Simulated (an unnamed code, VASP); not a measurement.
## RbBr3 in VASP and in the unnamed code

```
CELL_PARAMETERS angstrom
-2.25857 2.25857 6.43700
2.25857 -2.25857 6.43700
2.25857 2.25857 -6.43700
ATOMIC_POSITIONS crystal
Rb 0.00000 0.00000 0.00000
Br 0.75000 0.25000 0.50000
Br 0.25000 0.75000 0.50000
Br 0.50000 0.50000 0.00000
```

Alike in both runs: task single point; functional PBE; k mesh 14 × 14 × 14; occupations gaussian, width 0.1 eV; no spin polarisation.

|  | VASP | unnamed code |
| --- | --- | --- |
| version | VASP 6.6.1 | unnamed code |
| potentials or method | VASP PAW PBE potentials, release 64 (Rb_sv, Br) | scalar-relativistic, plane waves, PAW |
| plane-wave cutoff (eV) | 500 | 500 |
| valence electrons in the cell | 30 | 30 |

|  | VASP | unnamed code | unnamed code less VASP |
| --- | --- | --- | --- |
| gap on the k mesh at the Fermi level (eV) | none | none | - |
| pressure (GPa) | 0.7 | 0.7 | -0.03 |
| traceless stress, the component that is largest in VASP (GPa) | 0.36 | 0.39 | +0.026 |

A gap of «none» marks a metal or a gap that the smearing closes. With one functional, cell and mesh, what is left measures potentials, basis and numerics.
